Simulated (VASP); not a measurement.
# AcO in VASP: notebook, part 2 of 2

VASP 6.6.1. The steps go on from the part before.

**3. Single point, LDA**

This run uses another cell than the first one, of 23.66 Å³/atom.

Input file INCAR:

```
PREC = Accurate
ENCUT = 520
EDIFF = 1E-6
ISMEAR = 0
SIGMA = 0.05
LREAL = False
LASPH = True
NELM = 60
ALGO = Fast
ISIF = 2
LWAVE = False
LCHARG = False
NBANDS = 16
```

Input file KPOINTS:

```
regular mesh
0
Gamma
  10 10 10
```

Input file POSCAR:

```
AcO
1.0
    0.0000000000      2.8515912745      2.8803952268
    2.8803952268      0.0000000000      2.8803952268
    2.8803952268      2.8515912745      0.0000000000
Ac O
1 1
Direct
    0.0000000000      0.0000000000      0.0000000000
    0.2500000000      0.2500000000      0.2500000000
```

Potentials or basis: VASP PAW LDA potentials, release 64 (Ac, O).

Started as:

```sh
$ cat potpaw_LDA.64/Ac/POTCAR potpaw_LDA.64/O/POTCAR > POTCAR
$ mpirun -np 1 vasp_std > vasp.out
```

OUTCAR:

```text
PREC = Accurate
   ENCUT = 520
   EDIFF = 1E-6
   ISMEAR = 0
   LREAL = False
   LASPH = True
   NELM = 60
   ISIF = 2

 ion  position               nearest neighbor table
   1  0.000  0.000  0.000-   2 2.49   2 2.49   2 2.49   2 2.49
   2  0.250  0.250  0.250-   1 2.49   1 2.49   1 2.49   1 2.49

  LATTYP: Found a body centered tetragonal cell.
 ALAT       =     4.0734939947
 C/A-ratio  =     1.4000714267

  Lattice vectors:

 A1 = (   0.0000000000,  -2.8515912745,   2.8803952268)
 A2 = (   0.0000000000,  -2.8515912745,  -2.8803952268)
 A3 = (   2.8803952268,   2.8515912745,   0.0000000000)

Analysis of symmetry for initial positions (statically):
=====================================================================
 Subroutine PRICEL returns:
 Original cell was already a primitive cell.

 Routine SETGRP: Setting up the symmetry group for a
 body centered tetragonal supercell.

 Subroutine GETGRP returns: Found  8 space group operations
 (whereof  8 operations were pure point group operations)
 out of a pool of 16 trial point group operations.

The static configuration has the point symmetry D_2d.

Analysis of symmetry for dynamics (positions and initial velocities):
=====================================================================
[... 155 lines left out ...]
  free energy    TOTEN  =       -15.42410770 eV

  energy without entropy =      -15.41945826  energy(sigma->0) =      -15.42178298

 E-fermi :   7.0378     XC(G=0): -10.2013

 val. band max:        7.0377046246   @ k =   0.5000   0.3000  -0.0000
 cond. band min:       7.0446317144   @ k =  -0.3000   0.0000   0.3000
 fundamental gap:      0.0069270898
 Fermi energy:         7.0377985455

 k-point     1 :       0.0000    0.0000    0.0000
  band No.  band energies     occupation
      1     -28.4267      2.00000
      2     -11.9338      2.00000
      3      -7.8708      2.00000
      4      -7.8708      2.00000
      5      -7.8635      2.00000
      6       1.3153      2.00000
[... 433 lines left out ...]
      3      -8.4406      2.00000
      4      -8.3448      2.00000
      5      -7.2413      2.00000
      6       0.9830      2.00000
[... 8 lines left out ...]
     15      12.3244      0.00000
     16      12.4582      0.00000

 [... further k-points ...]
[... 5 lines left out ...]
  --------------------------------------------------------------------------------------
  -------------------------------------------------------------------------------------
  Total        0.2324018      0.3243608      0.2324018      0.0000000     -0.0000000      0.0000000
  in kB        7.8691650     10.9829118      7.8691650      0.0000000     -0.0000000      0.0000000
  external PRESSURE =       8.9070806 kB  Pullay stress =       0.0000000 kB

 VOLUME and BASIS-vectors are now :
 -----------------------------------------------------------------------------
  energy-cutoff  :      520.00
  volume of cell :       47.32
      direct lattice vectors                 reciprocal lattice vectors
     0.000000000  2.851591275  2.880395227    -0.173587289  0.175340696  0.173587289
     2.880395227  0.000000000  2.880395227     0.173587289 -0.175340696  0.173587289
     2.880395227  2.851591275  0.000000000     0.173587289  0.175340696 -0.173587289

 POSITION                                       TOTAL-FORCE (eV/Angst)
 -----------------------------------------------------------------------------------
      0.00000      0.00000      0.00000        -0.000000      0.000000     -0.000000
      1.44020      1.42580      1.44020         0.000000      0.000000      0.000000
 -----------------------------------------------------------------------------------
    total drift:                                0.000000      0.000000      0.000000

  FREE ENERGIE OF THE ION-ELECTRON SYSTEM (eV)
  ---------------------------------------------------
  free  energy   TOTEN  =       -15.4241076977 eV

  energy  without entropy=      -15.4194582635  energy(sigma->0) =      -15.42178298
```

OSZICAR:

```text
N       E                     dE             d eps       ncg     rms          rms(c)
DAV:   1     0.146331226432E+03    0.14633E+03   -0.68853E+03  3264   0.958E+02
DAV:   2    -0.463093069081E+01   -0.15096E+03   -0.14290E+03  4176   0.237E+02
DAV:   3    -0.175167801769E+02   -0.12886E+02   -0.12436E+02  4808   0.797E+01
[... 34 lines left out ...]
RMM:  38    -0.154241179490E+02    0.87602E-05   -0.61517E-06  4342   0.167E-02    0.389E-02
RMM:  39    -0.154241132199E+02    0.47291E-05   -0.50548E-06  4046   0.162E-02    0.308E-02
RMM:  40    -0.154241104997E+02    0.27202E-05   -0.43328E-06  3775   0.143E-02    0.246E-02
RMM:  41    -0.154241086118E+02    0.18880E-05   -0.31007E-06  3546   0.137E-02    0.188E-02
RMM:  42    -0.154241076977E+02    0.91401E-06   -0.23780E-06  3091   0.114E-02
   1 F= -.15424108E+02 E0= -.15421783E+02  d E =-.464943E-02
```

stdout:

```text
POSCAR found type information on POSCAR AcO
 POSCAR found :  2 types and       2 ions
 scaLAPACK will be used
 LDA part: xc-table for (Slater(with rela. corr.)+CA(PZ))
 , standard interpolation
 POSCAR, INCAR and KPOINTS ok, starting setup
 FFT: planning ... GRIDC
 FFT: planning ... GRID_SOFT
 FFT: planning ... GRID
 WAVECAR not read
 entering main loop
WARNING in EDDRMM: call to ZHEGV failed, returncode =   8  4     12
WARNING in EDDRMM: call to ZHEGV failed, returncode =   6  3     11
WARNING in EDDRMM: call to ZHEGV failed, returncode =   6  3     15
WARNING in EDDRMM: call to ZHEGV failed, returncode =   6  3     13
```

Run time: 2.1 min. Hardware: 1 thread of Intel Xeon 6975P-C (Granite Rapids), shared host; peak memory 0.23 GiB.

Results:

- Free energy: -15.4241 eV
- Pressure: 0.9 GPa
- Band gap on the k mesh: zero (an odd number of electrons rules out a gap without spin polarisation)

Levels at points of the mesh, in eV from the Fermi level:
```csv
k point,band 6,band 7,band 8,band 9,band 10,band 11,band 12,band 13
"(0.00, 0.00, 0.00)",-5.72,-5.72,-5.71,-2.53,3.02,3.02,3.13,3.25
"(0.50, 0.00, 0.00)",-5.19,-5.18,-4.64,-0.23,1.99,2.30,2.34,4.63
"(0.50, 0.50, 0.00)",-6.16,-4.16,-4.14,-0.05,0.20,4.26,4.26,4.27
"(0.50, 0.00, 0.50)",-6.16,-4.14,-4.14,-0.02,0.24,4.22,4.24,4.24
```

Caveat: spin-orbit coupling is left out, which moves the levels of the heavy elements; an odd number of electrons without spin polarisation forces a metal; a magnetic or distorted state may lie lower.
